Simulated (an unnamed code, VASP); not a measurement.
**Two plane-wave programs on Ti**

INCAR

```
ALGO     = Normal         # electronic algorithm
EDIFF    = 1E-7           # SCF threshold, eV
ENCUT    = 520            # plane-wave cutoff, eV
ISIF     = 2              # what is computed and relaxed
ISMEAR   = 0              # smearing method
LASPH    = True           # aspherical terms in the spheres
LCHARG   = False          # write CHGCAR
LREAL    = False          # projectors in reciprocal space
LWAVE    = False          # write WAVECAR
NBANDS   = 12             # bands
NELM     = 100            # most SCF steps
PREC     = Accurate       # precision mode
SIGMA    = 0.15           # smearing width, eV
```

KPOINTS

```
k-points
0
Gamma
  20 20 20
```

The input POSCAR:

```
Ti
1.0
    0.0000000000      2.0005340298      2.0005340298
    1.9655246843      0.0000000000      2.0005340298
    1.9655246843      2.0005340298      0.0000000000
Ti
1
Direct
    0.0000000000      0.0000000000      0.0000000000
```

Input for the unnamed code:

```yaml
crystal:
  lattice:
    - [0.0, 2.0005340298, 2.0005340298]
    - [1.9655246843, 0.0, 2.0005340298]
    - [1.9655246843, 2.0005340298, 0.0]
  atoms:
    - { symbol: Ti, position: [0.0, 0.0, 0.0] }
basis:
  ecutwfc: 520.0
kpoints:
  mp_grid: { grid: [20, 20, 20] }
hamiltonian:
  xc: lda
  pseudopotentials: { kind: paw, paw: { folder: soft_1 } }
scf:
  occupations: { method: gaussian, width: 0.15 }
output:
  forces: true
  stress: true
  eigenvalues: true
```

Change from the starting cell: normal strain along x -0.0175, normal strain along y +0.0000.

Alike in both runs: task single point; functional LDA; k mesh 20 × 20 × 20; occupations gaussian, width 0.15 eV; no spin polarisation.

|  | VASP | unnamed code |
| --- | --- | --- |
| version | VASP 6.6.1 | unnamed code |
| potentials or method | VASP PAW LDA potentials, release 64 (Ti_sv), cutoff 520 eV | scalar-relativistic, plane waves, PAW |
| valence electrons in the cell | 12 | 12 |

The unnamed code gave:

* gap on the k mesh at the Fermi level (eV): none
* pressure (GPa): 2.3
* traceless stress, the component that is largest in VASP (GPa): 0.41

Problem. Which values does VASP return?

Solution. gap on the k mesh at the Fermi level (eV): none; pressure (GPa): 2.1; traceless stress, the component that is largest in VASP (GPa): 0.41.

LDA's correlation is that of Perdew and Zunger in VASP and of Perdew and Wang (1992) in the unnamed code. A gap of «none» marks a metal or a gap that the smearing closes.

How long it took:

- unnamed code: 2.6 s of wall time on 1 thread of an AMD EPYC 9R45 (Zen 5), started by `dft run input.yaml --threads 1 --pin off --max-ram 2048MiB --backend cpu --events-out ev --progress --plain --runs-dir out`.

Each run was timed once on a shared host, so it is rough. A time includes anything else that the run computed. The unnamed code was a development build. These times show the scale of the cost.
